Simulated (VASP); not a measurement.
# InP in VASP: further runs

The runs below take InP through single point, with PBE+D3(BJ).

All numbers are computed with VASP 6.6.1; they aren't measurements. Logs are shortened: lines on timing, memory, paths and dates and some standing lists are left out, and cuts for length are marked.

### Step 1. The cell of the first run

The cell holds a slab with vacuum, 2 atoms: a = 4.202 Å, b = 4.202 Å, c = 20.498 Å, α = 90.00°, β = 90.00°, γ = 120.00°.

### Step 2. Single point, PBE+D3(BJ)

INCAR reads:

```
SYSTEM = InP
ALGO = Normal
DIPOL = 0.5 0.5 0.500
EDIFF = 1E-6
ENCUT = 400
GGA = PE
GGA_COMPAT = .False.
IDIPOL = 3
ISIF = 2
ISMEAR = 0
IVDW = 12
LASPH = .True.
LCHARG = .True.
LDIPOL = .True.
LELF = .True.
LREAL = .False.
LVACPOTAV = .True.
LVHAR = .True.
LWAVE = .False.
NBANDS = 16
NELM = 120
NELMDL = -8
PREC = Accurate
SIGMA = 0.05
```

KPOINTS reads:

```
k-points
0
Gamma
  9 9 1
  0 0 0
```

POSCAR reads:

```
InP
1.0
    4.2024480166      0.0000000000      0.0000000000
   -2.1012240083      3.6394267404      0.0000000000
    0.0000000000      0.0000000000     20.4979998264
In P
1 1
Direct
    0.3333333333      0.6666666667      0.5123010258
    0.6666666667      0.3333333333      0.4876989742
```

Potentials or basis: VASP PAW PBE potentials, release 64 (In_d, P).

Started as:

```
$ cat potpaw_PBE.64/In_d/POTCAR potpaw_PBE.64/P/POTCAR > POTCAR
$ mpirun -np 1 vasp_std > vasp.out
```

OUTCAR:

```text
SYSTEM = InP
   EDIFF = 1E-6
   ENCUT = 400
   GGA = PE
   ISIF = 2
   ISMEAR = 0
   IVDW = 12
   LASPH = .True.
   LREAL = .False.
   NELM = 120
   NELMDL = -8
   PREC = Accurate
 IVDW          = 12

 ion  position               nearest neighbor table
   1  0.333  0.667  0.512-   2 2.48   2 2.48   2 2.48
   2  0.667  0.333  0.488-   1 2.48   1 2.48   1 2.48

  LATTYP: Found a hexagonal cell.
 ALAT       =     4.2024480166
 C/A-ratio  =     4.8776331665

  Lattice vectors:

 A1 = (   4.2024480166,   0.0000000000,   0.0000000000)
 A2 = (  -2.1012240083,   3.6394267404,   0.0000000000)
 A3 = (   0.0000000000,   0.0000000000,  20.4979998264)

Analysis of symmetry for initial positions (statically):
=====================================================================
 Subroutine PRICEL returns:
 Original cell was already a primitive cell.

 Routine SETGRP: Setting up the symmetry group for a
 hexagonal supercell.

 Subroutine GETGRP returns: Found  6 space group operations
 (whereof  6 operations were pure point group operations)
 out of a pool of 24 trial point group operations.

The static configuration has the point symmetry C_3v.

Analysis of symmetry for dynamics (positions and initial velocities):
=====================================================================
 Subroutine PRICEL returns:
 Original cell was already a primitive cell.

 Routine SETGRP: Setting up the symmetry group for a
 hexagonal supercell.

 Subroutine GETGRP returns: Found  6 space group operations
 (whereof  6 operations were pure point group operations)
 out of a pool of 24 trial point group operations.

The dynamic configuration has the point symmetry C_3v.

 Subroutine INISYM returns: Found  6 space group operations
 (whereof  6 operations are pure point group operations),
 and found     1 'primitive' translations

----------------------------------------------------------------------------------------

                                     Primitive cell

  volume of cell :     313.5067

  direct lattice vectors                    reciprocal lattice vectors
     4.202448017  0.000000000  0.000000000     0.237956542  0.137384274  0.000000000
    -2.101224008  3.639426740  0.000000000     0.000000000  0.274768548  0.000000000
     0.000000000  0.000000000 20.497999826     0.000000000  0.000000000  0.048785248

  length of vectors
     4.202448017  4.202448017 20.497999826     0.274768548  0.274768548  0.048785248

[... 63 lines left out ...]
   LSORBIT =      F    spin-orbit coupling
   LASPH  =      T    aspherical Exc in radial PAW
   ENCUT  =  400.0 eV  29.40 Ry    5.42 a.u.   6.85  6.85 33.43*2*pi/ulx,y,z
   NELM   =    120;   NELMIN=  2; NELMDL= -8     # of ELM steps
   EDIFF  = 0.1E-05   stopping-criterion for ELM
   LREAL  =      F    real-space projection
[... 7 lines left out ...]
   TEBEG  =    0.0;   TEEND  =   0.0 temperature during run
   PSTRESS=    0.0 pullay stress
   NELECT =      18.0000    total number of electrons
   NUPDOWN=      -1.0000    fix difference up-down
   EMIN   =  10.00;   EMAX   =-10.00  energy-range for DOS
   EFERMI =   0.00;   METHOD = LEGACY
   ISMEAR =     0;   SIGMA  =   0.05  broadening in eV -4-tet -1-fermi 0-gaus
   EFERMI_NEDOS =   21; number of points for ismear=-14 and -15
   IALGO  =     38    algorithm
   IMIX   =      4    mixing-type and parameters
     AMIX     =   0.40;   BMIX     =  1.00
     AMIX_MAG =   1.60;   BMIX_MAG =  1.00
  volume/ion in A,a.u.               =     156.75      1057.82
  Fermi-wavevector in a.u.,A,eV,Ry     =   0.631563  1.193481  5.426982  0.398872
  Thomas-Fermi vector in A             =   1.694581
   LORBIT       =      0    0 simple, 1 ext, 2 COOP (PROOUT), +10 PAW based schemes
   GGA     = PE    functional components
   LHFCALC =     F    Hartree Fock is set to
   AEXX    =    0.0000 exact exchange contribution
   IVDW    =    12    specifies the selected vdW correction
   LEPSILON=     F    determine dielectric tensor
   LRPA    =     F    only Hartree local field effects (RPA)
 non-spin polarized calculation
 Gauss-broadening in eV      SIGMA  =   0.05
  energy-cutoff  :      400.00
  volume of cell :      313.51
 maximum number of plane-waves:      5718
 NGX is ok and might be reduce to    28
   NGX = 13   NGY = 13   NGZ = 67

 number of electron      18.0000013 magnetization

 dipolmoment           0.000000      0.000000     -0.086368 electrons x Angstroem

 Free energy of the ion-electron system (eV)
  ---------------------------------------------------
  ext. energy  EPLUGINS =         0.00000000
  ---------------------------------------------------
  free energy    TOTEN  =        -7.54286903 eV

  energy without entropy =       -7.54286903  energy(sigma->0) =       -7.54286903

 E-fermi :  -3.2784     XC(G=0):  -2.1203

 val. band max:       -3.5597888297   @ k =   0.3333   0.3333   0.0000
 cond. band min:      -2.4030185246   @ k =   0.0000   0.0000   0.0000
 fundamental gap:      1.1567703051
 Fermi energy:        -3.2784127747

 k-point     1 :       0.0000    0.0000    0.0000
  band No.  band energies     occupation
      1     -17.6398      2.00000
      2     -17.4996      2.00000
      3     -17.4996      2.00000
      4     -17.4007      2.00000
      5     -17.4007      2.00000
      6     -13.6365      2.00000
[... 205 lines left out ...]
      3     -17.4712      2.00000
      4     -17.4123      2.00000
      5     -17.3753      2.00000
      6     -12.0904      2.00000
[... 8 lines left out ...]
     15       4.2429      0.00000
     16       4.4394      0.00000

------------------------ aborting loop because EDIFF is reached ----------------------------------------

 Edisp (eV)   -0.25917

 E8    (eV) :    -0.1224

  FORCE on cell =-STRESS in cart. coord.  units (eV):
  Direction    XX          YY          ZZ          XY          YZ          ZX
  --------------------------------------------------------------------------------------
  -------------------------------------------------------------------------------------
  Total      -0.03526    -0.03526    -0.01861    -0.00000    -0.00000     0.00000
  in kB      -0.18020    -0.18020    -0.09508    -0.00000    -0.00000     0.00000
  external pressure =       -0.15 kB  Pullay stress =        0.00 kB

 VOLUME and BASIS-vectors are now :
 -----------------------------------------------------------------------------
  energy-cutoff  :      400.00
  volume of cell :      313.51
      direct lattice vectors                 reciprocal lattice vectors
     4.202448017  0.000000000  0.000000000     0.237956542  0.137384274  0.000000000
    -2.101224008  3.639426740  0.000000000     0.000000000  0.274768548  0.000000000
     0.000000000  0.000000000 20.497999826     0.000000000  0.000000000  0.048785248

 POSITION                                       TOTAL-FORCE (eV/Angst)
 -----------------------------------------------------------------------------------
     -0.00000      2.42628     10.50115         0.000000     -0.000000     -0.001192
      2.10122      1.21314      9.99685        -0.000000      0.000000      0.001192
 -----------------------------------------------------------------------------------
    total drift:                                0.000002     -0.000001      0.000790

  FREE ENERGIE OF THE ION-ELECTRON SYSTEM (eV)
  ---------------------------------------------------
  free  energy   TOTEN  =        -7.8020432076 eV

  energy  without entropy=       -7.8020432076  energy(sigma->0) =       -7.80204321

 vacuum level on the upper side and lower side of the slab         1.087         2.109
```

OSZICAR:

```text
N       E                     dE             d eps       ncg     rms          rms(c)
DAV:   1     0.990815456841E+02    0.99082E+02   -0.61195E+03   440   0.652E+02
DAV:   2     0.556549788995E+00   -0.98525E+02   -0.96427E+02   472   0.199E+02
DAV:   3    -0.795904994906E+01   -0.85156E+01   -0.84714E+01   480   0.662E+01
[... 18 lines left out ...]
DAV:  22    -0.754285859671E+01   -0.10256E-04   -0.66011E-07   376   0.395E-03    0.134E-03
DAV:  23    -0.754286383877E+01   -0.52421E-05   -0.28284E-07   328   0.188E-03    0.192E-03
DAV:  24    -0.754286702840E+01   -0.31896E-05   -0.16895E-07   336   0.213E-03    0.113E-03
DAV:  25    -0.754286823709E+01   -0.12087E-05   -0.18475E-08   360   0.561E-04    0.467E-04
DAV:  26    -0.754286903164E+01   -0.79455E-06   -0.10448E-08   328   0.376E-04
   1 F= -.78020432E+01 E0= -.78020432E+01  d E =-.122820E-16
```

stdout:

```text
POSCAR found type information on POSCAR InP
 POSCAR found :  2 types and       2 ions
 scaLAPACK will be used
 LDA part: xc-table for (Slater+PW92), standard interpolation
 POSCAR, INCAR and KPOINTS ok, starting setup
 FFT: planning ... GRIDC
 FFT: planning ... GRID_SOFT
 FFT: planning ... GRID
 WAVECAR not read
 entering main loop
 -----------------------------------------------------------------------------
|                                                                             |
|           W    W    AA    RRRRR   N    N  II  N    N   GGGG   !!!           |
|           W    W   A  A   R    R  NN   N  II  NN   N  G    G  !!!           |
|           W    W  A    A  R    R  N N  N  II  N N  N  G       !!!           |
|           W WW W  AAAAAA  RRRRR   N  N N  II  N  N N  G  GGG   !            |
|           WW  WW  A    A  R   R   N   NN  II  N   NN  G    G                |
|           W    W  A    A  R    R  N    N  II  N    N   GGGG   !!!           |
|                                                                             |
|     Did not find any points to average over, which means that no vacuum     |
|     field-free region was found. Please increase the size of  your cell     |
|     in the dimension of the dipole correction to obtain accurate            |
|     workfunction values.                                                    |
|                                                                             |
 -----------------------------------------------------------------------------
```

Wall time 52 s (1 thread of Intel Xeon 8481C, shared host); peak memory 0.33 GiB.

Results:

```yaml
Free_energy: -7.8020 eV
Band_gap_on_the_k_mesh: 1.16 eV (least direct gap 1.32 eV)
Dispersion_energy_per_atom: -0.130 eV
```

Caveat: spin-orbit coupling is left out, which moves the levels of the heavy elements.

### Step 3. Single point, PBE+D3(BJ)

This run uses another cell than the first one.

INCAR reads:

```
ALGO = Normal
DIPOL = 0.5 0.5 0.500
EDIFF = 1E-6
ENCUT = 400
GGA = PE
GGA_COMPAT = False
IDIPOL = 3
ISIF = 2
ISMEAR = 0
IVDW = 12
LASPH = True
LCHARG = False
LDIPOL = True
LREAL = False
LWAVE = False
NBANDS = 16
NELM = 120
NELMDL = -8
PREC = Accurate
SIGMA = 0.05
```

KPOINTS reads:

```
k-points
0
Gamma
  9 9 1
```

POSCAR reads:

```
InP
1.0
    4.2256701200      0.0000000000      0.0000000000
   -2.1128350600      3.6595376800      0.0000000000
    0.0000000000      0.0000000000     20.4979998264
In P
1 1
Direct
    0.3333333300      0.6666666700      0.5121475225
    0.6666666700      0.3333333300      0.4878524775
```

Potentials or basis: VASP PAW PBE potentials, release 64 (In_d, P).

Started as:

```
$ cat potpaw_PBE.64/In_d/POTCAR potpaw_PBE.64/P/POTCAR > POTCAR
$ mpirun -np 1 vasp_std > vasp.out
```

OUTCAR:

```text
EDIFF = 1E-6
   ENCUT = 400
   GGA = PE
   ISIF = 2
   ISMEAR = 0
   IVDW = 12
   LASPH = True
   LREAL = False
   NELM = 120
   NELMDL = -8
   PREC = Accurate
 IVDW          = 12

 ion  position               nearest neighbor table
   1  0.333  0.667  0.512-   2 2.49   2 2.49   2 2.49
   2  0.667  0.333  0.488-   1 2.49   1 2.49   1 2.49

  LATTYP: Found a hexagonal cell.
 ALAT       =     4.2256701200
 C/A-ratio  =     4.8508282105

  Lattice vectors:

 A1 = (   4.2256701200,   0.0000000000,   0.0000000000)
 A2 = (  -2.1128350600,   3.6595376800,   0.0000000000)
 A3 = (   0.0000000000,   0.0000000000,  20.4979998264)

Analysis of symmetry for initial positions (statically):
=====================================================================
 Subroutine PRICEL returns:
 Original cell was already a primitive cell.

 Routine SETGRP: Setting up the symmetry group for a
 hexagonal supercell.

 Subroutine GETGRP returns: Found  6 space group operations
 (whereof  6 operations were pure point group operations)
 out of a pool of 24 trial point group operations.

The static configuration has the point symmetry C_3v.

Analysis of symmetry for dynamics (positions and initial velocities):
=====================================================================
 Subroutine PRICEL returns:
 Original cell was already a primitive cell.

 Routine SETGRP: Setting up the symmetry group for a
 hexagonal supercell.

 Subroutine GETGRP returns: Found  6 space group operations
 (whereof  6 operations were pure point group operations)
 out of a pool of 24 trial point group operations.

The dynamic configuration has the point symmetry C_3v.

 Subroutine INISYM returns: Found  6 space group operations
 (whereof  6 operations are pure point group operations),
 and found     1 'primitive' translations

[... 103 lines left out ...]
  Fermi-wavevector in a.u.,A,eV,Ry     =   0.629247  1.189105  5.387253  0.395952
  Thomas-Fermi vector in A             =   1.691471
   LORBIT       =      0    0 simple, 1 ext, 2 COOP (PROOUT), +10 PAW based schemes
   GGA     = PE    functional components
   LHFCALC =     F    Hartree Fock is set to
   AEXX    =    0.0000 exact exchange contribution
   IVDW    =    12    specifies the selected vdW correction
   LEPSILON=     F    determine dielectric tensor
   LRPA    =     F    only Hartree local field effects (RPA)
 non-spin polarized calculation
 Gauss-broadening in eV      SIGMA  =   0.05
  energy-cutoff  :      400.00
  volume of cell :      316.98
 maximum number of plane-waves:      5800
 NGX is ok and might be reduce to    28
   NGX = 13   NGY = 13   NGZ = 67

 number of electron      18.0000008 magnetization

 dipolmoment           0.000000      0.000000     -0.085339 electrons x Angstroem

 Free energy of the ion-electron system (eV)
  ---------------------------------------------------
  ext. energy  EPLUGINS =         0.00000000
  ---------------------------------------------------
  free energy    TOTEN  =        -7.54397637 eV

  energy without entropy =       -7.54397637  energy(sigma->0) =       -7.54397637

 E-fermi :  -3.3469     XC(G=0):  -2.1112

 val. band max:       -3.5717899786   @ k =   0.3333   0.3333   0.0000
 cond. band min:      -2.5225983683   @ k =   0.0000   0.0000   0.0000
 fundamental gap:      1.0491916103
 Fermi energy:        -3.3469459906

 k-point     1 :       0.0000    0.0000    0.0000
  band No.  band energies     occupation
      1     -17.6630      2.00000
      2     -17.5233      2.00000
      3     -17.5233      2.00000
      4     -17.4314      2.00000
      5     -17.4314      2.00000
      6     -13.6135      2.00000
[... 205 lines left out ...]
      3     -17.4985      2.00000
      4     -17.4428      2.00000
      5     -17.4049      2.00000
      6     -12.1116      2.00000
[... 8 lines left out ...]
     15       4.1979      0.00000
     16       4.3126      0.00000

------------------------ aborting loop because EDIFF is reached ----------------------------------------

 vacuum level on the upper side and lower side of the slab       (xc-potential included)        -0.621         0.340

 Edisp (eV)   -0.25587

 E8    (eV) :    -0.1208

  FORCE on cell =-STRESS in cart. coord.  units (eV):
  Direction    XX          YY          ZZ          XY          YZ          ZX
  --------------------------------------------------------------------------------------
  -------------------------------------------------------------------------------------
  Total      -0.41609    -0.41609    -0.02840    -0.00000     0.00000     0.00000
  in kB      -2.10313    -2.10313    -0.14354    -0.00000     0.00000     0.00000
  external pressure =       -1.45 kB  Pullay stress =        0.00 kB

 VOLUME and BASIS-vectors are now :
 -----------------------------------------------------------------------------
  energy-cutoff  :      400.00
  volume of cell :      316.98
      direct lattice vectors                 reciprocal lattice vectors
     4.225670120  0.000000000  0.000000000     0.236648856  0.136629280  0.000000000
    -2.112835060  3.659537680  0.000000000     0.000000000  0.273258561  0.000000000
     0.000000000  0.000000000 20.497999826     0.000000000  0.000000000  0.048785248

 POSITION                                       TOTAL-FORCE (eV/Angst)
 -----------------------------------------------------------------------------------
     -0.00000      2.43969     10.49800        -0.000000      0.000000     -0.021421
      2.11284      1.21985     10.00000         0.000000      0.000000      0.021421
 -----------------------------------------------------------------------------------
    total drift:                                0.000006     -0.000004      0.001023

  FREE ENERGIE OF THE ION-ELECTRON SYSTEM (eV)
  ---------------------------------------------------
  free  energy   TOTEN  =        -7.7998429487 eV

  energy  without entropy=       -7.7998429487  energy(sigma->0) =       -7.79984295

 vacuum level on the upper side and lower side of the slab         0.973         1.961
```

OSZICAR:

```text
N       E                     dE             d eps       ncg     rms          rms(c)
DAV:   1     0.940194428078E+02    0.94019E+02   -0.61724E+03   440   0.655E+02
DAV:   2     0.457896716536E+00   -0.93562E+02   -0.91560E+02   432   0.192E+02
DAV:   3    -0.796131266834E+01   -0.84192E+01   -0.83700E+01   528   0.650E+01
[... 18 lines left out ...]
DAV:  22    -0.754396690361E+01   -0.10406E-04   -0.74191E-07   352   0.391E-03    0.141E-03
DAV:  23    -0.754397147724E+01   -0.45736E-05   -0.20845E-07   328   0.156E-03    0.175E-03
DAV:  24    -0.754397443249E+01   -0.29553E-05   -0.14882E-07   328   0.183E-03    0.897E-04
DAV:  25    -0.754397573918E+01   -0.13067E-05   -0.20417E-08   352   0.581E-04    0.365E-04
DAV:  26    -0.754397637283E+01   -0.63366E-06   -0.85858E-09   328   0.338E-04
   1 F= -.77998429E+01 E0= -.77998429E+01  d E =-.114992E-11
```

stdout:

```text
POSCAR found type information on POSCAR InP
 POSCAR found :  2 types and       2 ions
 scaLAPACK will be used
 LDA part: xc-table for (Slater+PW92), standard interpolation
 POSCAR, INCAR and KPOINTS ok, starting setup
 FFT: planning ... GRIDC
 FFT: planning ... GRID_SOFT
 FFT: planning ... GRID
 WAVECAR not read
 entering main loop
```

Run time: 82 s. Hardware: 1 thread of Intel Xeon (Emerald Rapids), shared host; peak memory 0.33 GiB.

Results:

| Item | Value |
| --- | --- |
| Free energy | -7.7998 eV |
| Largest force | 0.021 eV/Å |
| Band gap on the k mesh | 1.05 eV (least direct gap 1.25 eV) |
| Dispersion energy per atom | -0.128 eV |

Forces in eV/Å, atoms in the order of the input:
```
In   0.000  0.000 -0.021
P    0.000  0.000  0.021
```

Levels at points of the mesh, in eV from the valence-band top:
```
           k point  band 7  band 8  band 9  band 10  band 11  band 12
(0.00, 0.00, 0.00)   -1.95   -0.20   -0.20     1.05     3.54     4.93
```

Caveat: spin-orbit coupling is left out, which moves the levels of the heavy elements.
